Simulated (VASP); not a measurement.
# BeSn2S3 (P6/mmm) in VASP: a series of runs

Runs on BeSn2S3. Level: PBE. Tasks: relaxation of cell and atoms, single point.

Program: VASP 6.6.1. These are calculated values, not measurements. Logs are shortened: lines on timing, memory, paths and dates and some standing lists are left out, and cuts for length are marked.

### 1 The cell of the first run

It takes space group P6/mmm (No. 191, hexagonal). Conventional cell: a = 6.359 Å, b = 6.359 Å, c = 3.659 Å, α = 90.00°, β = 90.00°, γ = 120.00°. Be (site symmetry 6/mmm) has 2 Be at 3.66 Å and 12 S at 3.67 Å and 6 Sn at 3.67 Å within 4.8 Å. Sn (site symmetry -6m2) has 6 S at 2.59 Å within 3.4 Å. S (site symmetry mmm) has 4 Sn at 2.59 Å and 4 S at 3.18 Å within 3.4 Å.

The cell was generated, and may not be a known phase.

### 2 Relaxation of cell and atoms, PBE

The input, INCAR:

```
SYSTEM = BeSn2S3
  ALGO = Normal
  EDIFF = 1E-7
  EDIFFG = -0.08
  ENCUT = 600
  GGA = PE
  GGA_COMPAT = .False.
  IBRION = 2
  ISIF = 3
  ISMEAR = 0
  LASPH = .True.
  LCHARG = .False.
  LREAL = .False.
  LWAVE = .False.
  NELM = 120
  NELMIN = 4
  NSW = 36
  PREC = Accurate
  SIGMA = 0.15
```

The input, KPOINTS:

```
k-points
0
Gamma
  2 2 3
  0 0 0
```

The input, POSCAR:

```
BeSn2S3
1.0
    6.3590788100      0.0000000000      0.0000000000
   -3.1795394000      5.5071237900      0.0000000000
    0.0000000000      0.0000000000      3.6588976000
Be Sn S
1 2 3
Direct
    0.0000000000      0.0000000000      0.5000000000
    0.3333333300      0.6666666700      0.5000000000
    0.6666666700      0.3333333300      0.5000000000
    0.0000000000      0.5000000000      0.0000000000
    0.5000000000      0.0000000000      0.0000000000
    0.5000000000      0.5000000000      0.0000000000
```

Potentials or basis: VASP PAW PBE potentials, release 64 (Be, Sn_d, S).

Command:

```sh
> cat potpaw_PBE.64/Be/POTCAR potpaw_PBE.64/Sn_d/POTCAR potpaw_PBE.64/S/POTCAR > POTCAR
> mpirun -np 1 vasp_std > vasp.out
```

OUTCAR:

```text
SYSTEM = BeSn2S3
   EDIFF = 1E-7
   EDIFFG = -0.08
   ENCUT = 600
   GGA = PE
   IBRION = 2
   ISIF = 3
   ISMEAR = 0
   LASPH = .True.
   LREAL = .False.
   NELM = 120
   NELMIN = 4
   NSW = 36
   PREC = Accurate

 ion  position               nearest neighbor table
   1  0.000  0.000  0.500-
   2  0.333  0.667  0.500-   5 2.59   5 2.59   4 2.59   4 2.59   6 2.59   6 2.59   3 3.67   3 3.67
                             3 3.67
   3  0.667  0.333  0.500-   5 2.59   5 2.59   4 2.59   4 2.59   6 2.59   6 2.59   2 3.67   2 3.67
                             2 3.67
   4  0.000  0.500  0.000-   2 2.59   3 2.59   2 2.59   3 2.59
   5  0.500  0.000  0.000-   2 2.59   3 2.59   2 2.59   3 2.59
   6  0.500  0.500  0.000-   2 2.59   3 2.59   2 2.59   3 2.59

  LATTYP: Found a hexagonal cell.
 ALAT       =     6.3590788100
 C/A-ratio  =     0.5753817038

  Lattice vectors:

 A1 = (   6.3590788100,   0.0000000000,   0.0000000000)
 A2 = (  -3.1795394000,   5.5071237900,   0.0000000000)
 A3 = (   0.0000000000,   0.0000000000,   3.6588976000)

Analysis of symmetry for initial positions (statically):
=====================================================================
 Subroutine PRICEL returns:
 Original cell was already a primitive cell.

 Routine SETGRP: Setting up the symmetry group for a
 hexagonal supercell.

 Subroutine GETGRP returns: Found 24 space group operations
 (whereof 24 operations were pure point group operations)
 out of a pool of 24 trial point group operations.

The static configuration has the point symmetry D_6h.

Analysis of symmetry for dynamics (positions and initial velocities):
=====================================================================
 Subroutine PRICEL returns:
 Original cell was already a primitive cell.

 Routine SETGRP: Setting up the symmetry group for a
 hexagonal supercell.

 Subroutine GETGRP returns: Found 24 space group operations
 (whereof 24 operations were pure point group operations)
 out of a pool of 24 trial point group operations.

The dynamic configuration has the point symmetry D_6h.

 Subroutine INISYM returns: Found 24 space group operations
 (whereof 24 operations are pure point group operations),
 and found     1 'primitive' translations

----------------------------------------------------------------------------------------

                                     Primitive cell

  volume of cell :     128.1355

  direct lattice vectors                    reciprocal lattice vectors
     6.359078810  0.000000000  0.000000000     0.157255481  0.090791494  0.000000000
    -3.179539400  5.507123790  0.000000000     0.000000000  0.181582989  0.000000000
     0.000000000  0.000000000  3.658897600     0.000000000  0.000000000  0.273306364

  length of vectors
     6.359078810  6.359078804  3.658897600     0.181582989  0.181582989  0.273306364

  position of ions in fractional coordinates (direct lattice)
     0.000000000  0.000000000  0.500000000
     0.333333330  0.666666670  0.500000000
     0.666666670  0.333333330  0.500000000
     0.000000000  0.500000000  0.000000000
     0.500000000  0.000000000  0.000000000
     0.500000000  0.500000000  0.000000000

  ion indices of the primitive-cell ions
   primitive index   ion index
                 1           1
                 2           2
                 3           3
                 4           4
                 5           5
                 6           6

----------------------------------------------------------------------------------------

 KPOINTS: k-points

Automatic generation of k-mesh.
 Grid dimensions read from file:
 generate k-points for:    2    2    3

 Generating k-lattice:

  Cartesian coordinates                     Fractional coordinates (reciprocal lattice)
     0.078627741  0.045395747  0.000000000     0.500000000  0.000000000  0.000000000
     0.000000000  0.090791495  0.000000000     0.000000000  0.500000000  0.000000000
     0.000000000  0.000000000  0.091102121     0.000000000  0.000000000  0.333333333

  Length of vectors
     0.090791495  0.090791495  0.091102121

  Shift w.r.t. Gamma in fractional coordinates (k-lattice)
     0.000000000  0.000000000  0.000000000

 Subroutine IBZKPT returns following result:
 ===========================================

 Found      4 irreducible k-points:

 Following reciprocal coordinates:
            Coordinates               Weight
  0.000000  0.000000  0.000000      1.000000
  0.500000  0.000000  0.000000      3.000000
  0.000000  0.000000  0.333333      2.000000
  0.500000  0.000000  0.333333      6.000000
   k-points           NKPTS =      4   k-points in BZ     NKDIM =      4   number of bands    NBANDS=     28
   number of dos      NEDOS =    301   number of ions     NIONS =      6
   total plane-waves  NPLWV =  87480
   dimension x,y,z NGX =    54 NGY =   54 NGZ =   30
   dimension x,y,z NGXF=   108 NGYF=  108 NGZF=   60
   ions per type =               1   2   3
   NGX,Y,Z   is equivalent  to a cutoff of  14.12, 14.12, 13.63 a.u.
   NGXF,Y,Z  is equivalent  to a cutoff of  28.23, 28.23, 27.26 a.u.
 SYSTEM =  BeSn2S3
   PREC   = accura    normal or accurate (medium, high low for compatibility)
   ISTART =      0    job   : 0-new  1-cont  2-samecut
   ICHARG =      2    charge: 1-file 2-atom 10-const
   ISPIN  =      1    spin polarized calculation?
   LNONCOLLINEAR =      F non collinear calculations
   LSORBIT =      F    spin-orbit coupling
   LASPH  =      T    aspherical Exc in radial PAW
   ENCUT  =  600.0 eV  44.10 Ry    6.64 a.u.  12.70 12.70  7.31*2*pi/ulx,y,z
   NELM   =    120;   NELMIN=  4; NELMDL= -5     # of ELM steps
   EDIFF  = 0.1E-06   stopping-criterion for ELM
   LREAL  =      F    real-space projection
   EDIFFG = -.8E-01   stopping-criterion for IOM
   NSW    =     36    number of steps for IOM
   IBRION =      2    ionic relax: 0-MD 1-quasi-New 2-CG
   NFREE  =      1    steps in history (QN), initial steepest desc. (CG)
   ISIF   =      3    stress and relaxation
   ISYM   =      2    0-nonsym 1-usesym 2-fastsym
   POTIM  = 0.5000    time-step for ionic-motion
   TEBEG  =    0.0;   TEEND  =   0.0 temperature during run
   PSTRESS=    0.0 pullay stress
   NELECT =      48.0000    total number of electrons
   NUPDOWN=      -1.0000    fix difference up-down
   EMIN   =  10.00;   EMAX   =-10.00  energy-range for DOS
   EFERMI =   0.00;   METHOD = LEGACY
   ISMEAR =     0;   SIGMA  =   0.15  broadening in eV -4-tet -1-fermi 0-gaus
   EFERMI_NEDOS =   21; number of points for ismear=-14 and -15
   IALGO  =     38    algorithm
   IMIX   =      4    mixing-type and parameters
     AMIX     =   0.40;   BMIX     =  1.00
     AMIX_MAG =   1.60;   BMIX_MAG =  1.00
  volume/ion in A,a.u.               =      21.36       144.12
  Fermi-wavevector in a.u.,A,eV,Ry     =   1.180136  2.230134 18.949127  1.392722
  Thomas-Fermi vector in A             =   2.316434
   LORBIT       =      0    0 simple, 1 ext, 2 COOP (PROOUT), +10 PAW based schemes
   GGA     = PE    functional components
   LHFCALC =     F    Hartree Fock is set to
   AEXX    =    0.0000 exact exchange contribution
   IVDW    =     0    specifies the selected vdW correction
   LEPSILON=     F    determine dielectric tensor
   LRPA    =     F    only Hartree local field effects (RPA)
 conjugate gradient relaxation of ions
 non-spin polarized calculation
 Gauss-broadening in eV      SIGMA  =   0.15
  energy-cutoff  :      600.00
  volume of cell :      128.14
 maximum number of plane-waves:      4335
 NGX is ok and might be reduce to    54

--------------------------------------- Ionic step        1  -------------------------------------------

 number of electron      48.0000000 magnetization

 Free energy of the ion-electron system (eV)
  ---------------------------------------------------
  ext. energy  EPLUGINS =         0.00000000
  ---------------------------------------------------
  free energy    TOTEN  =       -19.89034832 eV

  energy without entropy =      -19.85106577  energy(sigma->0) =      -19.87070704

 E-fermi :   5.9888     XC(G=0):  -9.7161

 val. band max:        5.8509940905   @ k =   0.5000   0.0000   0.3333
 cond. band min:       6.0697930675   @ k =   0.5000   0.0000   0.0000
 fundamental gap:      0.2187989770
 Fermi energy:         5.9888188550

 k-point     1 :       0.0000    0.0000    0.0000
  band No.  band energies     occupation
      1     -16.0700      2.00000
      2     -16.0700      2.00000
      3     -16.0542      2.00000
      4     -16.0275      2.00000
      5     -16.0275      2.00000
      6     -16.0274      2.00000
[... 20 lines left out ...]
     27       7.6311      0.00000
     28       8.0815      0.00000
[... 233 lines left out ...]
 POSITION                                       TOTAL-FORCE (eV/Angst)
 -----------------------------------------------------------------------------------
      0.00000     -0.00000      1.79075         0.000000      0.000000     -0.000000
     -0.00000      4.12140      1.79075         0.000000      0.000000     -0.000000
      3.56924      2.06070      1.79075         0.000000     -0.000000      0.000000
     -1.78462      3.09105     -0.00000         0.000000      0.000000     -0.000000
      3.56924      0.00000     -0.00000        -0.000000      0.000000     -0.000000
      1.78462      3.09105     -0.00000         0.000000      0.000000     -0.000000
 -----------------------------------------------------------------------------------
    total drift:                                0.000000      0.000000      0.000000

  FREE ENERGIE OF THE ION-ELECTRON SYSTEM (eV)
  ---------------------------------------------------
  free  energy   TOTEN  =       -21.1855309731 eV

  energy  without entropy=      -21.1204259248  energy(sigma->0) =      -21.15297845

--------------------------------------- Ionic step        5  -------------------------------------------

 number of electron      48.0000012 magnetization

 Free energy of the ion-electron system (eV)
  ---------------------------------------------------
  ext. energy  EPLUGINS =         0.00000000
  ---------------------------------------------------
  free energy    TOTEN  =       -21.18574026 eV

  energy without entropy =      -21.12051054  energy(sigma->0) =      -21.15312540

 E-fermi :   3.6552     XC(G=0):  -8.7644

 val. band max:        3.5763171417   @ k =   0.5000   0.0000   0.3333
 cond. band min:       3.7358883430   @ k =   0.5000   0.0000   0.3333
 fundamental gap:      0.1595712013
 Fermi energy:         3.6551666769

 k-point     1 :       0.0000    0.0000    0.0000
  band No.  band energies     occupation
      1     -17.9669      2.00000
      2     -17.9596      2.00000
      3     -17.9463      2.00000
      4     -17.9463      2.00000
      5     -17.9295      2.00000
      6     -17.9295      2.00000
[... 20 lines left out ...]
     27       6.0969      0.00000
     28       6.6433      0.00000
[... 104 lines left out ...]
 VOLUME and BASIS-vectors are now :
 -----------------------------------------------------------------------------
  energy-cutoff  :      600.00
  volume of cell :      158.02
      direct lattice vectors                 reciprocal lattice vectors
     7.142767140  0.000000001 -0.000000000     0.140001764  0.080830056  0.000000000
    -3.571383564  6.185817790 -0.000000000    -0.000000000  0.161660113  0.000000000
    -0.000000000 -0.000000000  3.576480898     0.000000000  0.000000000  0.279604457

 POSITION                                       TOTAL-FORCE (eV/Angst)
 -----------------------------------------------------------------------------------
     -3.57138      6.18582      1.78824        -0.000000      0.000000     -0.000000
     -0.00000      4.12388      1.78824        -0.000000     -0.000000      0.000000
      3.57138      2.06194      1.78824         0.000000      0.000000     -0.000000
     -1.78569      3.09291     -0.00000        -0.000000      0.000000     -0.000000
      0.00000      6.18582     -0.00000        -0.000000     -0.000000     -0.000000
      1.78569      3.09291     -0.00000        -0.000000      0.000000     -0.000000
 -----------------------------------------------------------------------------------
    total drift:                                0.000000      0.000000      0.000000

  FREE ENERGIE OF THE ION-ELECTRON SYSTEM (eV)
  ---------------------------------------------------
  free  energy   TOTEN  =       -21.1857402636 eV

  energy  without entropy=      -21.1205105433  energy(sigma->0) =      -21.15312540

 reached required accuracy - stopping structural energy minimisation
```

It took 1.7 min on 1 thread of Intel Xeon (Emerald Rapids), shared host; peak memory 0.3 GiB.

Results:

```yaml
Free_energy: -21.1857 eV
Relaxed_volume: 26.34 Å³/atom
Relaxed_cell: a = 7.143 Å, b = 7.143 Å, c = 3.576 Å, α = 90.00°, β = 90.00°, γ = 120.00°
Space_group_after_relaxing_to_0.1_Å: P6/mmm (No. 191)
Energy_gained_by_relaxing: 215.9 meV/atom
Ionic_steps: 5
Pressure_after_relaxing: -0.4 GPa
Band_gap_on_the_k_mesh: 0.16 eV
```

Step by step:
```tsv
step	energy change (eV)	largest force (eV/Å)	pressure (GPa)	volume (Å³)
1	0.0000	0.0000	11.61	128.14
2	-1.0999	0.0000	-1.54	158.81
3	-1.0999	0.0000	-1.56	158.93
4	-1.2952	0.0000	-0.49	158.05
5	-1.2954	0.0000	-0.45	158.02
```

Final structure:
```
Be Sn S
1.0
     7.14277    0.00000    0.00000
    -3.57138    6.18582    0.00000
     0.00000    0.00000    3.57648
Be Sn S
1 2 3
Direct
  0.00000 0.00000 0.50000
  0.33333 0.66667 0.50000
  0.66667 0.33333 0.50000
  0.00000 0.50000 0.00000
  0.50000 0.00000 0.00000
  0.50000 0.50000 0.00000
```

Caveat: the k points lie up to 0.59 Å⁻¹ apart in the final cell; the volume moved by over 15 % at a fixed basis, so the end points are rough; semilocal functionals underestimate gaps, and a narrow one can read as zero; spin-orbit coupling is left out, which moves the levels of the heavy elements. A k mesh can miss the band edges.

### 3 Single point, PBE

This run uses another cell than the first one, of 21.96 Å³/atom.

The input, INCAR:

```
ALGO = Normal
EDIFF = 1E-6
ENCUT = 600
GGA = PE
GGA_COMPAT = F
ISIF = 2
ISMEAR = 0
LASPH = T
LCHARG = F
LREAL = F
LWAVE = F
NBANDS = 33
NELM = 120
PREC = Accurate
SIGMA = 0.15
```

The input, KPOINTS:

```
k-points
0
Gamma
  3 3 2
```

The input, POSCAR:

```
BeSn2S3
1.0
    5.6690935294     -0.0000000027      0.0000000000
   -2.8345467623      4.9095790142      0.0000000000
    0.0000000000      0.0000000000      4.7348188825
Be Sn S
1 2 3
Direct
    0.0000000000      0.0000000000      0.5000000000
    0.3333333333      0.6666666667      0.0000000000
    0.6666666667      0.3333333333      0.0000000000
    0.3333333333      0.6666666667      0.5000000000
    0.6666666667      0.3333333333      0.5000000000
    0.0000000000      0.0000000000      0.0000000000
```

Potentials or basis: VASP PAW PBE potentials, release 64 (Be, Sn_d, S).

Command:

```sh
> cat potpaw_PBE.64/Be/POTCAR potpaw_PBE.64/Sn_d/POTCAR potpaw_PBE.64/S/POTCAR > POTCAR
> mpirun -np 1 vasp_std > vasp.out
```

Wall time 77 s (1 thread of Intel Xeon 8481C, shared host); peak memory 0.29 GiB.

The run converged. Its results:

```
Free energy            : -22.3819 eV
Pressure               : 0.0 GPa
Band gap on the k mesh : zero (bands 24 and 25 overlap by 1.92 eV)
```

Levels at points of the mesh, in eV from the Fermi level:
| k point | band 21 | band 22 | band 23 | band 24 | band 25 | band 26 | band 27 | band 28 |
| --- | --- | --- | --- | --- | --- | --- | --- | --- |
| (0.00, 0.00, 0.00) | -3.84 | -2.95 | -1.07 | -1.07 | -0.26 | 0.60 | 0.60 | 3.99 |
| (0.00, 0.00, 0.50) | -1.97 | -1.97 | -1.69 | -1.69 | 0.59 | 2.86 | 2.99 | 3.12 |

Caveat: the k points lie up to 0.66 Å⁻¹ apart, too coarse for converged energies and pressures of a metal; spin-orbit coupling is left out, which moves the levels of the heavy elements.

[end of part 1 of 2]

The gap in the log of VASP goes by the Fermi energy; the results here count the filled bands.